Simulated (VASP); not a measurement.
Here is a VASP 6.6.1 calculation.

File POSCAR:

```
BeS
1.0
    0.0000000000      2.3315788965      2.3315788965
    2.3315788965      0.0000000000      2.3315788965
    2.3315788965      2.3315788965      0.0000000000
Be S
1 1
Direct
    0.0000000000      0.0000000000      0.0000000000
    0.2500000000      0.2500000000      0.2500000000
```

INCAR.step1

```
ALGO = Normal
EDIFF = 1E-5
ENCUT = 520
GGA = PE
ISIF = 2
ISMEAR = 0
LASPH = True
LCHARG = False
LREAL = False
LWAVE = True
NBANDS = 11
NELM = 60
PREC = Accurate
SIGMA = 0.01
```

The input INCAR.step2:

```
ALGO = Normal
EDIFF = 1E-7
ENCUT = 520
GGA = PE
HFSCREEN = 0.2079
ISIF = 2
ISMEAR = 0
ISTART = 1
LASPH = True
LCHARG = False
LHFCALC = True
LREAL = False
LWAVE = False
NBANDS = 11
NELM = 60
PREC = Accurate
PRECFOCK = Normal
SIGMA = 0.01
```

File KPOINTS:

```
k-points
0
Gamma
  6 6 6
```

Potentials or basis: VASP PAW PBE potentials, release 64 (Be, S).

Launch:

```bash
$ cat potpaw_PBE.64/Be/POTCAR potpaw_PBE.64/S/POTCAR > POTCAR
$ cp INCAR.step1 INCAR
$ mpirun -np 1 vasp_std > vasp.out
$ cp INCAR.step2 INCAR
$ mpirun -np 1 vasp_std > vasp.out
```

Problem. Estimate the pressure.

Solution. 14.6 GPa.

Problem. Estimate the band gap on the k mesh.

Solution. 3.74 eV (least direct gap 6.78 eV).

Caveat: the cell differs from its parent crystal (strain -4.2%); the cell stands under pressure; the PAW data sets were made with another functional, which shifts forces and pressure a little. A k mesh can miss the band edges.

Timing: the HSE06 single point behind this (2 atoms in its input) needed 12 min (wall time) on one MPI rank of Intel Xeon Platinum 8488C (Sapphire Rapids). The host was shared with other jobs, which can slow a run.
